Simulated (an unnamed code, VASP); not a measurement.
**One calculation of SnSe2, two programs**

```
CELL_PARAMETERS angstrom
5.26564 0.00000 0.00000
0.00000 5.26564 0.00000
0.00000 0.00000 6.26220
ATOMIC_POSITIONS crystal
Sn 0.00000 0.00000 0.00000
Se 0.00000 0.50000 0.00000
Se 0.50000 0.00000 0.00000
```

Alike in both runs: functional PBE; k mesh 10 × 10 × 8; occupations gaussian, width 0.1 eV; no spin polarisation.

The unnamed code relaxed the structure, and its values are those at the end. VASP's run is a single point on that final structure, the one shown.

|  | VASP | unnamed code |
| --- | --- | --- |
| version | VASP 6.6.1 | unnamed code |
| potentials or method | VASP PAW PBE potentials, release 64 (Sn_d, Se) | scalar-relativistic, plane waves, PAW |
| plane-wave cutoff (eV) | 520 | 420 |
| valence electrons in the cell | 26 | 46 |

```csv
,VASP,unnamed code,unnamed code less VASP
gap on the k mesh at the Fermi level (eV),none,none,-
pressure (GPa),0.0,0.0,+0.02
```

A gap of «none» marks a metal or a gap that the smearing closes. VASP's potentials hold 26 valence electrons a cell and the unnamed code's 46, so a difference there can come from the potentials and not from the codes. The unnamed code's warnings: xc potential rough in thin density.

How long it took:

|  | unnamed code | VASP |
| --- | --- | --- |
| wall time | 26 s | not given |
| run on | 1 thread | 1 core |
| processor | AMD EPYC 9R45 (Zen 5) | Intel Xeon 8259CL |
| launch command | `dft run input.yaml --threads 1 --pin off --max-ram 2560MiB --backend cpu --events-out ev --progress --plain --runs-dir out` | `mpirun -np 1 vasp_std > vasp.out` |

Each time is that of a single run on a host shared with other jobs, which can slow it. The unnamed code's time covers its whole relaxation, of 2 steps. The unnamed code was a development build.
